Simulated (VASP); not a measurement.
# P (Pm-3m) in VASP: single point with r2SCAN

Aim: the single point of P with r2SCAN.

Program: VASP 6.6.1. These are calculated values, not measurements. Logs are shortened: lines on timing, memory, paths and dates and some standing lists are left out, and cuts for length are marked.

### Step 1. The cell of the first run

The structure is cubic, space group Pm-3m (No. 221). Conventional cell: a = 2.431 Å, b = 2.431 Å, c = 2.431 Å, α = 90.00°, β = 90.00°, γ = 90.00°. P (site symmetry m-3m) has 6 P at 2.43 Å within 3.2 Å.

This isn't the form of P at room conditions, which is orthorhombic.

### Step 2. Single point, r2SCAN (14.37 Å³/atom)

Input file POSCAR:

```
P
1.0
    2.4309915426      0.0000000000      0.0000000000
    0.0000000000      2.4309915426      0.0000000000
    0.0000000000      0.0000000000      2.4309915426
P
1
Direct
    0.0000000000      0.0000000000      0.0000000000
```

Input file INCAR.step1:

```
SYSTEM = P
PREC = Accurate
ENCUT = 550
ISMEAR = -1
SIGMA = 0.1
LREAL = .FALSE.
LASPH = .TRUE.
NELM = 120
NBANDS = 8
GGA = PE
ALGO = Normal
EDIFF = 1E-5
LWAVE = .TRUE.
LCHARG = .FALSE.
GGA_COMPAT = .FALSE.
```

Input file INCAR.step2:

```
SYSTEM = P
PREC = Accurate
ENCUT = 550
EDIFF = 1E-6
ISMEAR = -1
SIGMA = 0.1
LREAL = .FALSE.
LASPH = .TRUE.
NELM = 120
ALGO = Normal
ISIF = 2
LWAVE = .FALSE.
LCHARG = .FALSE.
METAGGA = R2SCAN
LMIXTAU = .TRUE.
NBANDS = 8
ISTART = 1
GGA_COMPAT = .FALSE.
```

Input file KPOINTS:

```
regular mesh
0
G
  14 14 14
  0 0 0
```

Potentials or basis: VASP PAW PBE potentials, release 64 (P).

Command:

```
$ cat potpaw_PBE.64/P/POTCAR > POTCAR
$ cp INCAR.step1 INCAR
$ mpirun -np 1 vasp_std > vasp.out
$ cp INCAR.step2 INCAR
$ mpirun -np 1 vasp_std > vasp.out
```

OUTCAR:

```text
SYSTEM = P
   PREC = Accurate
   ENCUT = 550
   EDIFF = 1E-6
   ISMEAR = -1
   LREAL = .FALSE.
   LASPH = .TRUE.
   NELM = 120
   ISIF = 2
   METAGGA = R2SCAN
   ISTART = 1

 ion  position               nearest neighbor table
   1  0.000  0.000  0.000-

  LATTYP: Found a simple cubic cell.
 ALAT       =     2.4309915426

  Lattice vectors:

 A1 = (   2.4309915426,   0.0000000000,   0.0000000000)
 A2 = (   0.0000000000,   2.4309915426,   0.0000000000)
 A3 = (   0.0000000000,   0.0000000000,   2.4309915426)

Analysis of symmetry for initial positions (statically):
=====================================================================
 Subroutine PRICEL returns:
 Original cell was already a primitive cell.

 Routine SETGRP: Setting up the symmetry group for a
 simple cubic supercell.

 Subroutine GETGRP returns: Found 48 space group operations
 (whereof 48 operations were pure point group operations)
 out of a pool of 48 trial point group operations.

The static configuration has the point symmetry O_h .

Analysis of symmetry for dynamics (positions and initial velocities):
=====================================================================
 Subroutine PRICEL returns:
 Original cell was already a primitive cell.

 Routine SETGRP: Setting up the symmetry group for a
 simple cubic supercell.

 Subroutine GETGRP returns: Found 48 space group operations
 (whereof 48 operations were pure point group operations)
 out of a pool of 48 trial point group operations.

The dynamic configuration has the point symmetry O_h .

 Subroutine INISYM returns: Found 48 space group operations
 (whereof 48 operations are pure point group operations),
 and found     1 'primitive' translations

----------------------------------------------------------------------------------------

                                     Primitive cell

  volume of cell :      14.3665

  direct lattice vectors                    reciprocal lattice vectors
     2.430991543  0.000000000  0.000000000     0.411354784  0.000000000  0.000000000
     0.000000000  2.430991543  0.000000000     0.000000000  0.411354784  0.000000000
     0.000000000  0.000000000  2.430991543     0.000000000  0.000000000  0.411354784

  length of vectors
     2.430991543  2.430991543  2.430991543     0.411354784  0.411354784  0.411354784

  position of ions in fractional coordinates (direct lattice)
     0.000000000  0.000000000  0.000000000

  ion indices of the primitive-cell ions
   primitive index   ion index
                 1           1

----------------------------------------------------------------------------------------

 KPOINTS: regular mesh

Automatic generation of k-mesh.
 Grid dimensions read from file:
 generate k-points for:   14   14   14

 Generating k-lattice:

  Cartesian coordinates                     Fractional coordinates (reciprocal lattice)
     0.029382485  0.000000000  0.000000000     0.071428571  0.000000000  0.000000000
     0.000000000  0.029382485  0.000000000     0.000000000  0.071428571  0.000000000
     0.000000000  0.000000000  0.029382485     0.000000000  0.000000000  0.071428571

  Length of vectors
     0.029382485  0.029382485  0.029382485

  Shift w.r.t. Gamma in fractional coordinates (k-lattice)
     0.000000000  0.000000000  0.000000000

 Subroutine IBZKPT returns following result:
 ===========================================

 Found    120 irreducible k-points:

 Following reciprocal coordinates:
            Coordinates               Weight
  0.000000  0.000000  0.000000      1.000000
  0.071429  0.000000  0.000000      6.000000
  0.142857  0.000000  0.000000      6.000000
  0.214286  0.000000  0.000000      6.000000
  0.285714  0.000000  0.000000      6.000000
  0.357143  0.000000  0.000000      6.000000
[... 16 lines left out ...]
  0.285714  0.214286  0.000000     24.000000
  0.357143  0.214286  0.000000     24.000000
 [... further k-points ...]
   k-points           NKPTS =    120   k-points in BZ     NKDIM =    120   number of bands    NBANDS=      8
   number of dos      NEDOS =    301   number of ions     NIONS =      1
   total plane-waves  NPLWV =   8000
   dimension x,y,z NGX =    20 NGY =   20 NGZ =   20
   dimension x,y,z NGXF=    40 NGYF=   40 NGZF=   40
   ions per type =               1
   NGX,Y,Z   is equivalent  to a cutoff of  13.68, 13.68, 13.68 a.u.
   NGXF,Y,Z  is equivalent  to a cutoff of  27.35, 27.35, 27.35 a.u.
 SYSTEM =  P
   PREC   = accura    normal or accurate (medium, high low for compatibility)
   ISTART =      1    job   : 0-new  1-cont  2-samecut
   ICHARG =      0    charge: 1-file 2-atom 10-const
   ISPIN  =      1    spin polarized calculation?
   LNONCOLLINEAR =      F non collinear calculations
   LSORBIT =      F    spin-orbit coupling
   LASPH  =      T    aspherical Exc in radial PAW
   ENCUT  =  550.0 eV  40.42 Ry    6.36 a.u.   4.65  4.65  4.65*2*pi/ulx,y,z
   NELM   =    120;   NELMIN=  2; NELMDL=  0     # of ELM steps
   EDIFF  = 0.1E-05   stopping-criterion for ELM
   LREAL  =      F    real-space projection
   EDIFFG = 0.1E-04   stopping-criterion for IOM
   NSW    =      0    number of steps for IOM
   IBRION =     -1    ionic relax: 0-MD 1-quasi-New 2-CG
   NFREE  =      0    steps in history (QN), initial steepest desc. (CG)
   ISIF   =      2    stress and relaxation
   ISYM   =      2    0-nonsym 1-usesym 2-fastsym
   POTIM  = 0.5000    time-step for ionic-motion
   TEBEG  =    0.0;   TEEND  =   0.0 temperature during run
   PSTRESS=    0.0 pullay stress
   NELECT =       5.0000    total number of electrons
   NUPDOWN=      -1.0000    fix difference up-down
   EMIN   =  10.00;   EMAX   =-10.00  energy-range for DOS
   EFERMI =   0.00;   METHOD = LEGACY
   ISMEAR =    -1;   SIGMA  =   0.10  broadening in eV -4-tet -1-fermi 0-gaus
   EFERMI_NEDOS =   21; number of points for ismear=-14 and -15
   IALGO  =     38    algorithm
   IMIX   =      4    mixing-type and parameters
     AMIX     =   0.40;   BMIX     =  1.00
     AMIX_MAG =   1.60;   BMIX_MAG =  1.00
  volume/ion in A,a.u.               =      14.37        96.95
  Fermi-wavevector in a.u.,A,eV,Ry     =   1.151546  2.176107 18.042125  1.326059
  Thomas-Fermi vector in A             =   2.288203
   LORBIT       =      0    0 simple, 1 ext, 2 COOP (PROOUT), +10 PAW based schemes
   METAGGA = R2SCAN    functional components
   LHFCALC =     F    Hartree Fock is set to
   AEXX    =    0.0000 exact exchange contribution
   IVDW    =     0    specifies the selected vdW correction
   LEPSILON=     F    determine dielectric tensor
   LRPA    =     F    only Hartree local field effects (RPA)
 non-spin polarized calculation
  energy-cutoff  :      550.00
  volume of cell :       14.37
 maximum number of plane-waves:       445
 NGX is ok and might be reduce to    20

 number of electron       5.0000001 magnetization

 Free energy of the ion-electron system (eV)
  ---------------------------------------------------
  ext. energy  EPLUGINS =         0.00000000
  ---------------------------------------------------
  free energy    TOTEN  =        -8.82344674 eV

  energy without entropy =       -8.81235866  energy(sigma->0) =       -8.81790270

 E-fermi :   9.8169     XC(G=0): -11.9320

 val. band max:        9.8139300887   @ k =   0.2857   0.2143   0.0714
 cond. band min:       9.9344603602   @ k =   0.2857   0.2143   0.1429
 fundamental gap:      0.1205302715
 Fermi energy:         9.8169467166

 k-point     1 :       0.0000    0.0000    0.0000
  band No.  band energies     occupation
      1      -7.6733      2.00000
      2      15.2076      0.00000
      3      15.2076      0.00000
      4      15.2076      0.00000
      5      16.9452      0.00000
      6      16.9452      0.00000
      7      25.5553      0.00000
      8      35.8859      0.00000

 k-point     2 :       0.0714    0.0000    0.0000
  band No.  band energies     occupation
      1      -7.5496      2.00000
      2      13.1183      0.00000
      3      15.3065      0.00000
      4      15.3065      0.00000
      5      17.0424      0.00000
      6      18.9044      0.00000
      7      25.9579      0.00000
      8      34.9412      0.00000

 k-point     3 :       0.1429    0.0000    0.0000
  band No.  band energies     occupation
      1      -7.1805      2.00000
      2      10.4051      0.00556
      3      15.5992      0.00000
      4      15.5992      0.00000
      5      17.3271      0.00000
      6      21.1188      0.00000
      7      27.2349      0.00000
      8      32.9237      0.00000

 k-point     4 :       0.2143    0.0000    0.0000
  band No.  band energies     occupation
      1      -6.5725      2.00000
      2       7.7907      2.00000
      3      16.0721      0.00000
      4      16.0721      0.00000
      5      17.7765      0.00000
      6      22.8164      0.00000
      7      29.2543      0.00000
      8      30.6970      0.00000

 k-point     5 :       0.2857    0.0000    0.0000
  band No.  band energies     occupation
      1      -5.7413      2.00000
      2       5.3651      2.00000
      3      16.6934      0.00000
      4      16.6934      0.00000
      5      18.3426      0.00000
      6      24.2008      0.00000
      7      28.5995      0.00000
      8      28.5995      0.00000

 k-point     6 :       0.3571    0.0000    0.0000
  band No.  band energies     occupation
      1      -4.7266      2.00000
      2       3.1977      2.00000
      3      17.3925      0.00000
      4      17.3925      0.00000
      5      18.9376      0.00000
      6      25.5266      0.00000
      7      26.8078      0.00000
      8      26.8078      0.00000

 k-point     7 :       0.4286    0.0000    0.0000
  band No.  band energies     occupation
      1      -3.6613      2.00000
      2       1.4360      2.00000
      3      18.0135      0.00000
      4      18.0135      0.00000
      5      19.4178      0.00000
      6      25.5202      0.00000
      7      25.5202      0.00000
      8      26.8726      0.00000

 k-point     8 :       0.5000    0.0000    0.0000
  band No.  band energies     occupation
      1      -3.0755      2.00000
      2       0.6173      2.00000
      3      18.2812      0.00000
      4      18.2812      0.00000
      5      19.6075      0.00000
      6      25.0285      0.00000
      7      25.0285      0.00000
      8      27.8132      0.00000

 k-point     9 :       0.0714    0.0714    0.0000
  band No.  band energies     occupation
      1      -7.4260      2.00000
      2      12.8300      0.00000
      3      13.7132      0.00000
      4      15.4052      0.00000
      5      18.1753      0.00000
      6      19.7659      0.00000
      7      26.2966      0.00000
      8      33.9426      0.00000

 k-point    10 :       0.1429    0.0714    0.0000
  band No.  band energies     occupation
      1      -7.0570      2.00000
      2      10.4633      0.00311
      3      13.6990      0.00000
      4      15.6976      0.00000
      5      18.7037      0.00000
      6      21.8127      0.00000
      7      27.3699      0.00000
      8      31.9276      0.00000
[... 78 lines left out ...]
 k-point    18 :       0.2857    0.1429    0.0000
  band No.  band energies     occupation
      1      -5.2500      2.00000
      2       5.7731      2.00000
      3      12.2134      0.00000
      4      17.0765      0.00000
      5      21.0133      0.00000
      6      24.3063      0.00000
      7      27.3183      0.00000
      8      28.9569      0.00000

 k-point    19 :       0.3571    0.1429    0.0000
  band No.  band energies     occupation
      1      -4.2351      2.00000
      2       3.6303      2.00000
      3      12.9552      0.00000
      4      17.7707      0.00000
      5      21.3573      0.00000
      6      22.9291      0.00000
      7      27.1773      0.00000
      8      28.3869      0.00000

 k-point    20 :       0.4286    0.1429    0.0000
  band No.  band energies     occupation
      1      -3.1674      2.00000
      2       1.8764      2.00000
      3      13.6339      0.00000
      4      18.3862      0.00000
      5      20.7174      0.00000
      6      22.8383      0.00000
      7      25.8990      0.00000
      8      29.2349      0.00000

 k-point    21 :       0.5000    0.1429    0.0000
  band No.  band energies     occupation
      1      -2.5774      2.00000
      2       1.0564      2.00000
      3      13.9328      0.00000
      4      18.6512      0.00000
      5      20.2823      0.00000
      6      22.9984      0.00000
      7      25.4114      0.00000
      8      29.5799      0.00000

 k-point    22 :       0.2143    0.2143    0.0000
  band No.  band energies     occupation
      1      -5.4738      2.00000
      2       8.0379      2.00000
      3       9.6391      1.71097
      4      16.9259      0.00000
      5      21.0308      0.00000
      6      24.3386      0.00000
      7      27.9885      0.00000
      8      31.4016      0.00000

 k-point    23 :       0.2857    0.2143    0.0000
  band No.  band energies     occupation
      1      -4.6435      2.00000
      2       6.2210      2.00000
      3       9.7469      1.33673
      4      17.5387      0.00000
      5      20.8248      0.00000
      6      23.1683      0.00000
      7      29.3752      0.00000
      8      29.7910      0.00000

 k-point    24 :       0.3571    0.2143    0.0000
  band No.  band energies     occupation
      1      -3.6280      2.00000
      2       4.1476      2.00000
      3      10.4617      0.00316
      4      18.2268      0.00000
      5      19.4100      0.00000
      6      23.5034      0.00000
      7      27.6116      0.00000
      8      30.5956      0.00000

 [... further k-points ...]
[... 5 lines left out ...]
  --------------------------------------------------------------------------------------
  -------------------------------------------------------------------------------------
  Total        0.0622141      0.0622141      0.0622141     -0.0000000     -0.0000000      0.0000000
  in kB        6.9382329      6.9382329      6.9382329     -0.0000000     -0.0000000      0.0000000
  external PRESSURE =       6.9382329 kB  Pullay stress =       0.0000000 kB

 VOLUME and BASIS-vectors are now :
 -----------------------------------------------------------------------------
  energy-cutoff  :      550.00
  volume of cell :       14.37
      direct lattice vectors                 reciprocal lattice vectors
     2.430991543  0.000000000  0.000000000     0.411354784  0.000000000  0.000000000
     0.000000000  2.430991543  0.000000000     0.000000000  0.411354784  0.000000000
     0.000000000  0.000000000  2.430991543     0.000000000  0.000000000  0.411354784

 POSITION                                       TOTAL-FORCE (eV/Angst)
 -----------------------------------------------------------------------------------
      0.00000      0.00000      0.00000         0.000000      0.000000      0.000000
 -----------------------------------------------------------------------------------
    total drift:                               -0.000000     -0.000000      0.000000

  FREE ENERGIE OF THE ION-ELECTRON SYSTEM (eV)
  ---------------------------------------------------
  free  energy   TOTEN  =        -8.8234467422 eV

  energy  without entropy=       -8.8123586621  energy(sigma->0) =       -8.81790270
```

Wall time 38 s (1 thread of Intel Xeon 8481C, shared host); peak memory 0.13 GiB.

Results:

| Quantity | Value |
| --- | --- |
| Free energy | -8.8234 eV |
| Pressure | 0.7 GPa |
| Band gap on the k mesh | zero (an odd number of electrons rules out a gap without spin polarisation) |

Caveat: the PAW data sets were made with another functional, which shifts forces and pressure a little; an odd number of electrons without spin polarisation forces a metal; a magnetic or distorted state may lie lower.

The gap in the log of VASP goes by the Fermi energy; the results here count the filled bands.